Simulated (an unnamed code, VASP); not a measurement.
**Li3TaO4 in VASP and in the unnamed code**

The input INCAR:

```
PREC     = Accurate       # precision mode
ENCUT    = 880            # plane-wave cutoff, eV
EDIFF    = 1E-6           # SCF threshold, eV
ISMEAR   = 0              # smearing method
SIGMA    = 0.05           # smearing width, eV
LREAL    = False          # projectors in reciprocal space
LASPH    = True           # aspherical terms in the spheres
NELM     = 120            # most SCF steps
ALGO     = Normal         # electronic algorithm
ISIF     = 2              # what is computed and relaxed
LWAVE    = False          # write WAVECAR
LCHARG   = False          # write CHGCAR
GGA      = PS             # functional
NBANDS   = 33             # bands
GGA_COMPAT= False
```

KPOINTS

```
regular mesh
0
Gamma
  10 10 10
```

Contents of POSCAR:

```
Li3TaO4
1.0
   -2.0422644308      2.0422644308      4.2529592940
    2.0422644308     -2.0422644308      4.2529592940
    2.0422644308      2.0422644308     -4.2529592940
Li Ta O
3 1 4
Direct
    0.5191043446      0.5191043446      0.0000000000
    0.2516135462      0.7516135462      0.5000000000
    0.7516135462      0.2516135462      0.5000000000
   -0.0004700506     -0.0004700506      0.0000000000
   -0.0002385830      0.4997614170      0.5000000000
    0.7723126020      0.7723126020      0.0000000000
    0.4997614170     -0.0002385830      0.5000000000
    0.2237939466      0.2237939466      0.0000000000
```

Input for the unnamed code:

```yaml
crystal:
  lattice:
    - [-2.0422644308, 2.0422644308, 4.252959294]
    - [2.0422644308, -2.0422644308, 4.252959294]
    - [2.0422644308, 2.0422644308, -4.252959294]
  atoms:
    - { symbol: Li, position: [0.5191043446, 0.5191043446, 0.0] }
    - { symbol: Li, position: [0.2516135462, 0.7516135462, 0.5] }
    - { symbol: Li, position: [0.7516135462, 0.2516135462, 0.5] }
    - { symbol: Ta, position: [-0.0004700506, -0.0004700506, 0.0] }
    - { symbol: O, position: [-0.000238583, 0.499761417, 0.5] }
    - { symbol: O, position: [0.772312602, 0.772312602, 0.0] }
    - { symbol: O, position: [0.499761417, -0.000238583, 0.5] }
    - { symbol: O, position: [0.2237939466, 0.2237939466, 0.0] }
basis:
  ecutwfc: 420
kpoints:
  mp_grid: { grid: [10, 10, 10] }
hamiltonian:
  xc: pbesol
scf:
  occupations: { method: gaussian, width: 0.05 }
output:
  forces: true
  stress: true
  eigenvalues: true
```

Change from the starting cell: mode 1 (-167.1 1/cm) frozen in, largest displacement +0.163 Å.

Alike in both runs: task single point; functional PBEsol; k mesh 10 × 10 × 10; occupations gaussian, width 0.05 eV; no spin polarisation.

|  | VASP | unnamed code |
| --- | --- | --- |
| version | VASP 6.6.1 | unnamed code |
| potentials or method | VASP PAW PBE potentials, release 64 (Li_sv, Ta_sv_GW, O) | scalar-relativistic, plane waves, PAW |
| plane-wave cutoff (eV) | 880 | 420 |
| valence electrons in the cell | 46 | 46 |

The unnamed code gave:

```
gap on the k mesh at the Fermi level (eV)                     : 1.60
least direct gap on the mesh (eV)                             : 1.66
pressure (GPa)                                                : 0.1
traceless stress, the component that is largest in VASP (GPa) : 0.45
rms of the force components (eV/Å)                            : 0.023
```

Task: Estimate VASP's values.

Result: gap on the k mesh at the Fermi level (eV): 1.59; least direct gap on the mesh (eV): 1.65; pressure (GPa): 0.4; traceless stress, the component that is largest in VASP (GPa): 0.68; rms of the force components (eV/Å): 0.032.

VASP's potentials were made for PBE, not for PBEsol. Atom by atom the forces differ by 0.021 eV/Å (rms over components). The functional is the same, so the differences come from potentials, cutoffs and numerics.

Spin-orbit coupling is off throughout.

Time and hardware:

- unnamed code: 3.6 s of wall time on 2 threads of an AMD EPYC 9R45 (Zen 5), started by `dft run input.yaml --threads 2 --pin off --max-ram 5120MiB --backend cpu --events-out ev --progress --plain --runs-dir out`.

Each time is that of a single run on a host shared with other jobs, which can slow it. A time includes anything else that the run computed. The unnamed code was a development build. These times show the scale of the cost.
